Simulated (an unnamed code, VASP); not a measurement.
# Two plane-wave programs on Ba3HfO

Contents of INCAR:

```
ALGO = Normal
EDIFF = 1E-6
EDIFFG = -0.01
ENCUT = 600
GGA = PE
IBRION = 2
ISIF = 3
ISMEAR = 0
LASPH = True
LCHARG = False
LREAL = False
LWAVE = False
NELM = 100
NSW = 100
PREC = Accurate
SIGMA = 0.1
```

The input KPOINTS:

```
k-points
0
Gamma
  6 6 10
```

Contents of POSCAR:

```
Ba3HfO
1.0
    6.5592478912      0.0000000000      0.0000000000
    0.0000000000      6.5592478912      0.0000000000
    0.0000000000      0.0000000000      4.1306259348
Ba Hf O
3 1 1
Direct
    0.5000000000      0.0000000000      0.5000000000
    0.0000000000      0.5000000000      0.5000000000
    0.0000000000      0.0000000000      0.0000000000
    0.5000000000      0.5000000000      0.0000000000
    0.5000000000      0.5000000000      0.5000000000
```

Input for the unnamed code:

```yaml
crystal:
  lattice:
    - [6.5592478912, 0.0, 0.0]
    - [0.0, 6.5592478912, 0.0]
    - [0.0, 0.0, 4.1306259348]
  atoms:
    - { symbol: Ba, position: [0.5, 0.0, 0.5] }
    - { symbol: Ba, position: [0.0, 0.5, 0.5] }
    - { symbol: Ba, position: [0.0, 0.0, 0.0] }
    - { symbol: Hf, position: [0.5, 0.5, 0.0] }
    - { symbol: O, position: [0.5, 0.5, 0.5] }
basis:
  ecutwfc: 420
kpoints:
  mp_grid: { grid: [6, 6, 10] }
hamiltonian:
  xc: pbe
scf:
  occupations: { method: gaussian, width: 0.1 }
output:
  forces: true
  stress: true
  eigenvalues: true
  write_density: true
  write_potential: true
  elf: true
  volumetric_format: npy
relax:
  adjacent_minimum: "off"
  f_tol: 0.01
  max_steps: 80
  cell: { stress_tol: 0.05 }
```

Alike in both runs: task relaxation of cell and atoms; functional PBE; k mesh 6 × 6 × 10; occupations gaussian, width 0.1 eV; no spin polarisation.

```csv
,VASP,unnamed code
version,VASP 6.6.1,unnamed code
potentials or method,"VASP PAW PBE potentials, release 64 (Ba_sv, Hf_pv, O)","scalar-relativistic, plane waves, PAW"
plane-wave cutoff (eV),600,420
valence electrons in the cell,46,62
```

```csv
,VASP,unnamed code,unnamed code less VASP
"gap on the k mesh at the Fermi level, each at its own relaxed structure (eV)",none,none,-
relaxed volume (Å³/atom),35.89,35.46,-0.426
relaxed length of the cell vector where the two differ most in proportion (Å),6.614,6.562,-0.0520
```

A gap of «none» marks a metal or a gap that the smearing closes. VASP's potentials hold 46 valence electrons a cell and the unnamed code's 62, so a difference there can come from the potentials and not from the codes.

Spin-orbit coupling is off throughout.

Run times:

- unnamed code: 129 s of wall time on 1 thread of an Arm Neoverse V1, started by `dft run input.yaml --threads 1 --pin off --max-ram 2560MiB --backend cpu --events-out ev --progress --plain --runs-dir out`.

Each time is that of a single run on a host shared with other jobs, which can slow it. The unnamed code's time covers its whole relaxation, of 4 steps. The unnamed code was a development build.
